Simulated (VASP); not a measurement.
# BaO (Fm-3m) in VASP: notebook, part 2 of 2

VASP 6.6.1. The steps go on from the part before.

### 4 Electric field gradients, PBE (19.76 Å³/atom)

This run uses another cell than the first one, of 19.76 Å³/atom.

INCAR reads:

```
SYSTEM = BaO
PREC = Accurate
ENCUT = 1000
EDIFF = 1E-8
ISMEAR = -1
SIGMA = 0.02
LREAL = .False.
LASPH = .True.
NELM = 120
ALGO = Normal
ISIF = 2
LWAVE = .False.
LCHARG = .False.
GGA = PE
LEFG = .True.
NBANDS = 15
GGA_COMPAT = .False.
```

KPOINTS reads:

```
Automatic mesh
0
Gamma
  9 9 9
  0 0 0
```

POSCAR reads:

```
BaO
1.0
    0.0000000000      2.7033808244      2.7033808244
    2.7033808244      0.0000000000      2.7033808244
    2.7033808244      2.7033808244      0.0000000000
Ba O
1 1
Direct
    0.0000000000      0.0000000000      0.0000000000
    0.5000000000      0.5000000000      0.5000000000
```

Potentials or basis: VASP PAW PBE potentials, release 64 (Ba_sv, O_h).

Run with:

```sh
$ cat potpaw_PBE.64/Ba_sv/POTCAR potpaw_PBE.64/O_h/POTCAR > POTCAR
$ mpirun -np 1 vasp_std > vasp.out
```

OUTCAR:

```text
SYSTEM = BaO
   PREC = Accurate
   ENCUT = 1000
   EDIFF = 1E-8
   ISMEAR = -1
   LREAL = .False.
   LASPH = .True.
   NELM = 120
   ISIF = 2
   GGA = PE

 ion  position               nearest neighbor table
   1  0.000  0.000  0.000-   2 2.70   2 2.70   2 2.70   2 2.70   2 2.70   2 2.70
   2  0.500  0.500  0.500-   1 2.70   1 2.70   1 2.70   1 2.70   1 2.70   1 2.70

  LATTYP: Found a face centered cubic cell.
 ALAT       =     5.4067616488

  Lattice vectors:

 A1 = (   0.0000000000,   2.7033808244,   2.7033808244)
 A2 = (   2.7033808244,   0.0000000000,   2.7033808244)
 A3 = (   2.7033808244,   2.7033808244,   0.0000000000)

Analysis of symmetry for initial positions (statically):
=====================================================================
 Subroutine PRICEL returns:
 Original cell was already a primitive cell.

 Routine SETGRP: Setting up the symmetry group for a
 face centered cubic supercell.

[... 620 lines left out ...]
      direct lattice vectors                 reciprocal lattice vectors
     0.000000000  2.703380824  2.703380824    -0.184953594  0.184953594  0.184953594
     2.703380824  0.000000000  2.703380824     0.184953594 -0.184953594  0.184953594
     2.703380824  2.703380824  0.000000000     0.184953594  0.184953594 -0.184953594

 POSITION                                       TOTAL-FORCE (eV/Angst)
 -----------------------------------------------------------------------------------
      0.00000      0.00000      0.00000        -0.000000     -0.000000     -0.000000
      2.70338      2.70338      2.70338         0.000000      0.000000      0.000000
 -----------------------------------------------------------------------------------
    total drift:                                0.000000     -0.000000      0.000000

  FREE ENERGIE OF THE ION-ELECTRON SYSTEM (eV)
  ---------------------------------------------------
  free  energy   TOTEN  =       -11.6812363510 eV

  energy  without entropy=      -11.6812363510  energy(sigma->0) =      -11.68123635

 Electric field gradients (V/A^2)
---------------------------------------------------------------------
 ion       V_xx      V_yy      V_zz      V_xy      V_xz      V_yz
---------------------------------------------------------------------
   1       0.000    -0.000    -0.000     0.000     0.000     0.000
   2       0.000    -0.000    -0.000    -0.004    -0.004    -0.004
---------------------------------------------------------------------

 Electric field gradients after diagonalization (V/A^2)
 (convention: |V_zz| > |V_xx| > |V_yy|)
----------------------------------------------------------------------
 ion       V_xx      V_yy      V_zz     asymmetry (V_yy - V_xx)/ V_zz
----------------------------------------------------------------------
   1      -0.000    -0.000     0.000       0.000
   2       0.004     0.004    -0.007       0.000
----------------------------------------------------------------------

           NMR quadrupolar parameters

 Cq : quadrupolar parameter    Cq=e*Q*V_zz/h
 eta: asymmetry parameters     (V_yy - V_xx)/ V_zz
 Q  : nuclear electric quadrupole moment in mb (millibarn)
----------------------------------------------------------------------
 ion       Cq(MHz)       eta       Q (mb)
----------------------------------------------------------------------
   1       0.000       0.000       1.000
   2      -0.000       0.000       1.000
----------------------------------------------------------------------
```

OSZICAR:

```text
N       E                     dE             d eps       ncg     rms          rms(c)
DAV:   1     0.120010925047E+03    0.12001E+03   -0.11451E+04  1050   0.167E+03
DAV:   2    -0.480636268027E+01   -0.12482E+03   -0.10821E+03  1492   0.252E+02
DAV:   3    -0.141671153307E+02   -0.93608E+01   -0.92484E+01  1323   0.707E+01
DAV:   4    -0.143259037902E+02   -0.15879E+00   -0.15871E+00  1220   0.968E+00
DAV:   5    -0.143291924664E+02   -0.32887E-02   -0.32884E-02  1338   0.137E+00    0.102E+01
DAV:   6    -0.118912157701E+02    0.24380E+01   -0.83461E+00  1260   0.224E+01    0.638E+00
DAV:   7    -0.117015358922E+02    0.18968E+00   -0.62628E-01  1197   0.668E+00    0.265E+00
DAV:   8    -0.116814055843E+02    0.20130E-01   -0.12333E-01  1197   0.392E+00    0.412E-01
DAV:   9    -0.116799166277E+02    0.14890E-02   -0.77878E-03  1396   0.888E-01    0.177E-01
DAV:  10    -0.116812066598E+02   -0.12900E-02   -0.26245E-03  1148   0.483E-01    0.376E-02
DAV:  11    -0.116812313473E+02   -0.24688E-04   -0.19010E-04  1309   0.118E-01    0.232E-02
DAV:  12    -0.116812342633E+02   -0.29159E-05   -0.24640E-05  1211   0.565E-02    0.537E-03
DAV:  13    -0.116812360397E+02   -0.17765E-05   -0.41356E-06  1341   0.198E-02    0.294E-03
DAV:  14    -0.116812363506E+02   -0.31091E-06   -0.15675E-06  1176   0.130E-02    0.108E-03
DAV:  15    -0.116812363510E+02   -0.36721E-09   -0.72272E-08  1380   0.257E-03
   1 F= -.11681236E+02 E0= -.11681236E+02  d E =-.114719E-12
```

stdout:

```text
POSCAR found type information on POSCAR BaO
 POSCAR found :  2 types and       2 ions
 scaLAPACK will be used
 LDA part: xc-table for (Slater+PW92), standard interpolation
 POSCAR, INCAR and KPOINTS ok, starting setup
 FFT: planning ... GRIDC
 FFT: planning ... GRID_SOFT
 FFT: planning ... GRID
 WAVECAR not read
 entering main loop
ion   1

ion   2
```

It took 42 s on 1 thread of Intel Xeon Platinum 8488C (Sapphire Rapids), shared host; peak memory 0.27 GiB.

What came out:

| Item | Value |
| --- | --- |
| Free energy | -11.6812 eV |
| Pressure | 10.1 GPa |
| Band gap on the k mesh | 1.79 eV (least direct gap 1.92 eV) |
| Largest electric field gradient by atom | under 0.05 V/Å² on every atom |

Levels at points of the mesh, in eV from the valence-band top:
```tsv
k point	band 5	band 6	band 7	band 8	band 9	band 10	band 11	band 12
(0.00, 0.00, 0.00)	-10.28	-0.51	-0.51	-0.51	3.89	4.65	4.65	4.65
```

Caveat: the cell stands under pressure; spin-orbit coupling is left out, which moves the levels of the heavy elements; an odd mesh through Γ misses points on the zone boundary, where band edges can lie.

### 5 The runs side by side

```csv
cell,gap on the mesh (eV),pressure (GPa)
"a = 3.921 Å, angles 60.0°, 2 atoms",2.07,2.8
"a = 3.953 Å, angles 60.0°, 2 atoms",2.15,1.0
"a = 3.823 Å, angles 60.0°, 2 atoms",1.79,10.1
```

Alike in all rows: task electric field gradients; level PBE; potentials or basis VASP PAW PBE potentials, release 64 (Ba_sv, O_h); no spin polarisation; k mesh 9 × 9 × 9; cutoff (eV) 1000; smearing fermi-dirac 0.02 eV.

Caveats: spin-orbit coupling is left out, which moves the levels of the heavy elements; an odd mesh through Γ misses points on the zone boundary, where band edges can lie; the cell stands under pressure (at least some runs).

Absolute energies hang on the potentials; compare differences alone.
